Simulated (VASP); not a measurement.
# In3GaAs4 (Amm2) in VASP: further runs, part 2 of 2

VASP 6.6.1.

## (3) Single point, PBE

This run uses another cell than the first one, of 28.11 Å³/atom.

INCAR reads:

```
SYSTEM = In3GaAs4
  PREC = Accurate
  ENCUT = 520
  EDIFF = 1E-6
  ISMEAR = -1
  SIGMA = 0.02
  LREAL = .False.
  LASPH = .True.
  NELM = 60
  ALGO = Normal
  ISIF = 2
  LWAVE = .False.
  LCHARG = .False.
  GGA = PE
  NBANDS = 46
```

KPOINTS reads:

```
regular mesh
0
Gamma
  6 4 4
  0 0 0
```

POSCAR reads:

```
In3GaAs4
1.0
    4.2988875255      0.0000000000      0.0000000000
    0.0000000000      4.3009191298      6.0822290647
    0.0000000000     -4.3009191298      6.0822290647
Ga In As
1 3 4
Direct
    0.0000000000     -0.0001701365     -0.0001701365
    0.5000000000      0.0008081631      0.4993075412
    0.5000000000      0.4993075412      0.0008081631
    0.0000000000      0.4993180442      0.4993180442
    0.5000000000      0.1157574497      0.1157574497
    0.0000000000      0.1200026717      0.6399691351
    0.0000000000      0.6399691351      0.1200026717
    0.5000000000      0.6250071315      0.6250071315
```

Potentials or basis: VASP PAW PBE potentials, release 64 (Ga_d, In_d, As).

Run with:

```sh
> cat potpaw_PBE.64/Ga_d/POTCAR potpaw_PBE.64/In_d/POTCAR potpaw_PBE.64/As/POTCAR > POTCAR
> mpirun -np 1 vasp_std > vasp.out
```

OUTCAR:

```text
SYSTEM = In3GaAs4
   PREC = Accurate
   ENCUT = 520
   EDIFF = 1E-6
   ISMEAR = -1
   LREAL = .False.
   LASPH = .True.
   NELM = 60
   ISIF = 2
   GGA = PE

 ion  position               nearest neighbor table
   1  0.000  1.000  1.000-   6 2.53   7 2.53   5 2.57   5 2.57
   2  0.500  0.001  0.499-   8 2.64   6 2.67   6 2.67   5 2.70
   3  0.500  0.499  0.001-   8 2.64   7 2.67   7 2.67   5 2.70
   4  0.000  0.499  0.499-   8 2.64   8 2.64   6 2.67   7 2.67
   5  0.500  0.116  0.116-   1 2.57   1 2.57   3 2.70   2 2.70
   6  0.000  0.120  0.640-   1 2.53   4 2.67   2 2.67   2 2.67
   7  0.000  0.640  0.120-   1 2.53   4 2.67   3 2.67   3 2.67
   8  0.500  0.625  0.625-   4 2.64   4 2.64   2 2.64   3 2.64

  LATTYP: Found a base centered orthorhombic cell.
 ALAT       =     8.6018382596
 B/A-ratio  =     1.4141695952
 C/A-ratio  =     0.4997638174

  Lattice vectors:

 A1 = (   0.0000000000,   4.3009191298,  -6.0822290647)
 A2 = (   0.0000000000,   4.3009191298,   6.0822290647)
 A3 = (   4.2988875255,   0.0000000000,   0.0000000000)

Analysis of symmetry for initial positions (statically):
=====================================================================
 Subroutine PRICEL returns:
 Original cell was already a primitive cell.

 Routine SETGRP: Setting up the symmetry group for a
 base centered orthorhombic supercell.

 Subroutine GETGRP returns: Found  4 space group operations
 (whereof  4 operations were pure point group operations)
 out of a pool of  8 trial point group operations.

The static configuration has the point symmetry C_2v.

Analysis of symmetry for dynamics (positions and initial velocities):
=====================================================================
 Subroutine PRICEL returns:
 Original cell was already a primitive cell.

 Routine SETGRP: Setting up the symmetry group for a
 base centered orthorhombic supercell.

 Subroutine GETGRP returns: Found  4 space group operations
 (whereof  4 operations were pure point group operations)
 out of a pool of  8 trial point group operations.

The dynamic configuration has the point symmetry C_2v.

 Subroutine INISYM returns: Found  4 space group operations
 (whereof  4 operations are pure point group operations),
 and found     1 'primitive' translations

----------------------------------------------------------------------------------------

                                     Primitive cell

  volume of cell :     224.9107

  direct lattice vectors                    reciprocal lattice vectors
     4.298887525  0.000000000  0.000000000     0.232618321  0.000000000  0.000000000
     0.000000000  4.300919130  6.082229065     0.000000000  0.116254220  0.082206703
     0.000000000 -4.300919130  6.082229065     0.000000000 -0.116254220  0.082206703

  length of vectors
     4.298887525  7.449256054  7.449256054     0.232618321  0.142383236  0.142383236

  position of ions in fractional coordinates (direct lattice)
     0.000000000  0.999829863  0.999829863
     0.500000000  0.000808163  0.499307541
     0.500000000  0.499307541  0.000808163
     0.000000000  0.499318044  0.499318044
     0.500000000  0.115757450  0.115757450
[... 37 lines left out ...]
 ===========================================

 Found     28 irreducible k-points:

 Following reciprocal coordinates:
            Coordinates               Weight
  0.000000  0.000000  0.000000      1.000000
  0.166667  0.000000  0.000000      2.000000
  0.333333  0.000000  0.000000      2.000000
  0.500000  0.000000  0.000000      1.000000
  0.000000  0.250000 -0.000000      4.000000
  0.166667  0.250000 -0.000000      8.000000
[... 16 lines left out ...]
  0.333333 -0.250000  0.250000      4.000000
  0.500000 -0.250000  0.250000      2.000000
 [... further k-points ...]
   k-points           NKPTS =     28   k-points in BZ     NKDIM =     28   number of bands    NBANDS=     46
   number of dos      NEDOS =    301   number of ions     NIONS =      8
   total plane-waves  NPLWV = 100352
   dimension x,y,z NGX =    32 NGY =   56 NGZ =   56
   dimension x,y,z NGXF=    64 NGYF=  112 NGZF=  112
   ions per type =               1   3   4
   NGX,Y,Z   is equivalent  to a cutoff of  12.37, 12.50, 12.50 a.u.
   NGXF,Y,Z  is equivalent  to a cutoff of  24.75, 25.00, 25.00 a.u.
 SYSTEM =  In3GaAs4
   PREC   = accura    normal or accurate (medium, high low for compatibility)
   ISTART =      0    job   : 0-new  1-cont  2-samecut
   ICHARG =      2    charge: 1-file 2-atom 10-const
   ISPIN  =      1    spin polarized calculation?
   LNONCOLLINEAR =      F non collinear calculations
   LSORBIT =      F    spin-orbit coupling
   LASPH  =      T    aspherical Exc in radial PAW
   ENCUT  =  520.0 eV  38.22 Ry    6.18 a.u.   7.99 13.85 13.85*2*pi/ulx,y,z
   NELM   =     60;   NELMIN=  2; NELMDL= -5     # of ELM steps
   EDIFF  = 0.1E-05   stopping-criterion for ELM
   LREAL  =      F    real-space projection
   EDIFFG = 0.1E-04   stopping-criterion for IOM
   NSW    =      0    number of steps for IOM
   IBRION =     -1    ionic relax: 0-MD 1-quasi-New 2-CG
   NFREE  =      0    steps in history (QN), initial steepest desc. (CG)
   ISIF   =      2    stress and relaxation
   ISYM   =      2    0-nonsym 1-usesym 2-fastsym
   POTIM  = 0.5000    time-step for ionic-motion
   TEBEG  =    0.0;   TEEND  =   0.0 temperature during run
   PSTRESS=    0.0 pullay stress
   NELECT =      72.0000    total number of electrons
   NUPDOWN=      -1.0000    fix difference up-down
   EMIN   =  10.00;   EMAX   =-10.00  energy-range for DOS
   EFERMI =   0.00;   METHOD = LEGACY
   ISMEAR =    -1;   SIGMA  =   0.02  broadening in eV -4-tet -1-fermi 0-gaus
   EFERMI_NEDOS =   21; number of points for ismear=-14 and -15
   IALGO  =     38    algorithm
   IMIX   =      4    mixing-type and parameters
     AMIX     =   0.40;   BMIX     =  1.00
     AMIX_MAG =   1.60;   BMIX_MAG =  1.00
  volume/ion in A,a.u.               =      28.11       189.72
  Fermi-wavevector in a.u.,A,eV,Ry     =   1.119908  2.116319 17.064340  1.254194
  Thomas-Fermi vector in A             =   2.256550
   LORBIT       =      0    0 simple, 1 ext, 2 COOP (PROOUT), +10 PAW based schemes
   GGA     = PE    functional components
   LHFCALC =     F    Hartree Fock is set to
   AEXX    =    0.0000 exact exchange contribution
   IVDW    =     0    specifies the selected vdW correction
   LEPSILON=     F    determine dielectric tensor
   LRPA    =     F    only Hartree local field effects (RPA)
 non-spin polarized calculation
  energy-cutoff  :      520.00
  volume of cell :      224.91
 maximum number of plane-waves:      6124
 NGX is ok and might be reduce to    32
   NGX = 15   NGY = 27   NGZ = 27

 number of electron      72.0000031 magnetization

 Free energy of the ion-electron system (eV)
  ---------------------------------------------------
  ext. energy  EPLUGINS =         0.00000000
  ---------------------------------------------------
  free energy    TOTEN  =       -31.27077189 eV

  energy without entropy =      -31.27013088  energy(sigma->0) =      -31.27045138

 E-fermi :   3.7996     XC(G=0):  -8.9267

 val. band max:        3.7663541578   @ k =   0.0000   0.0000   0.0000
 cond. band min:       3.8152229911   @ k =   0.0000   0.0000   0.0000
 fundamental gap:      0.0488688333
 Fermi energy:         3.7995697172

 k-point     1 :       0.0000    0.0000    0.0000
  band No.  band energies     occupation
      1     -11.0103      2.00000
      2     -11.0048      2.00000
      3     -10.9735      2.00000
      4     -10.9455      2.00000
      5     -10.9312      2.00000
      6     -10.6359      2.00000
[... 1165 lines left out ...]
     45       9.3471      0.00000
     46       9.3813      0.00000

 [... further k-points ...]
[... 5 lines left out ...]
  --------------------------------------------------------------------------------------
  -------------------------------------------------------------------------------------
  Total        0.0974442      0.0931116      0.0943191      0.0000000      0.0000000      0.0000000
  in kB        0.6941548      0.6632913      0.6718932      0.0000000      0.0000000      0.0000000
  external PRESSURE =       0.6764464 kB  Pullay stress =       0.0000000 kB

 VOLUME and BASIS-vectors are now :
 -----------------------------------------------------------------------------
  energy-cutoff  :      520.00
  volume of cell :      224.91
      direct lattice vectors                 reciprocal lattice vectors
     4.298887525  0.000000000  0.000000000     0.232618321  0.000000000  0.000000000
     0.000000000  4.300919130  6.082229065     0.000000000  0.116254220  0.082206703
     0.000000000 -4.300919130  6.082229065     0.000000000 -0.116254220  0.082206703

 POSITION                                       TOTAL-FORCE (eV/Angst)
 -----------------------------------------------------------------------------------
      0.00000      0.00000     12.16239         0.000000      0.000000     -0.001912
      2.14944     -2.14401      3.04182         0.000000     -0.001511     -0.000817
      2.14944      2.14401      3.04182         0.000000      0.001511     -0.000817
      0.00000      0.00000      6.07393         0.000000      0.000000      0.001733
      2.14944      0.00000      1.40813         0.000000      0.000000      0.006004
      0.00000     -2.23633      4.62232         0.000000      0.004875     -0.001884
      0.00000      2.23633      4.62232         0.000000     -0.004875     -0.001884
      2.14944      0.00000      7.60287         0.000000      0.000000     -0.000421
 -----------------------------------------------------------------------------------
    total drift:                                0.000000      0.000000      0.000227

  FREE ENERGIE OF THE ION-ELECTRON SYSTEM (eV)
  ---------------------------------------------------
  free  energy   TOTEN  =       -31.2707718925 eV

  energy  without entropy=      -31.2701308759  energy(sigma->0) =      -31.27045138
```

It took 10 min on 1 thread of Intel Xeon 8259CL, shared host; peak memory 0.47 GiB.

Results:

```yaml
Free_energy: -31.2708 eV
Pressure: 0.1 GPa
Largest_force: 0.006 eV/Å
Band_gap_on_the_k_mesh: 0.05 eV
```

Forces in eV/Å, atoms in the order of the input:
```
Ga   0.000  0.000 -0.002
In   0.000 -0.002 -0.001
In   0.000  0.002 -0.001
In   0.000  0.000  0.002
As   0.000  0.000  0.006
As   0.000  0.005 -0.002
As   0.000 -0.005 -0.002
As   0.000  0.000  0.000
```

Caveat: spin-orbit coupling is left out, which moves the levels of the heavy elements.
